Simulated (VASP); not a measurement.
Mo, 1 atom in the cell. Symmetry: Im-3m, No. 229, cubic system. Conventional cell: a = 3.160 Å, b = 3.160 Å, c = 3.160 Å, α = 90.00°, β = 90.00°, γ = 90.00°. Within 3.6 Å of Mo (site symmetry m-3m) lie 14 Mo at 2.74 to 3.16 Å. 

* Program: VASP 6.6.1
* Task: electric field gradients
* Functional: r2SCAN
* Potentials or basis: VASP PAW PBE potentials, release 64 (Mo_sv)
* Cutoff: 440 eV
* k mesh: 16 × 16 × 16
* Occupations: fermi-dirac, width 0.03 eV
* Spin: no spin polarisation
* Dipole correction: no
* Further INCAR settings: ALGO = Normal; EDIFF = 1e-08; NBANDS = 13

Potentials or basis: VASP PAW PBE potentials, release 64 (Mo_sv).

Launch:

```sh
$ cat potpaw_PBE.64/Mo_sv/POTCAR > POTCAR
$ cp INCAR.step1 INCAR
$ mpirun -np 1 vasp_std > vasp.out
$ cp INCAR.step2 INCAR
$ mpirun -np 1 vasp_std > vasp.out
```

Hardware: 1 thread of Intel(R) Xeon(R) 6975P-C (Granite Rapids) (shared host).

**Question.** How long does it take, and how much memory?

**Answer.** Run time: 45 s on 1 thread of Intel(R) Xeon(R) 6975P-C (Granite Rapids), on a shared host, peak memory 0.14 GiB. Counts: k points 145.
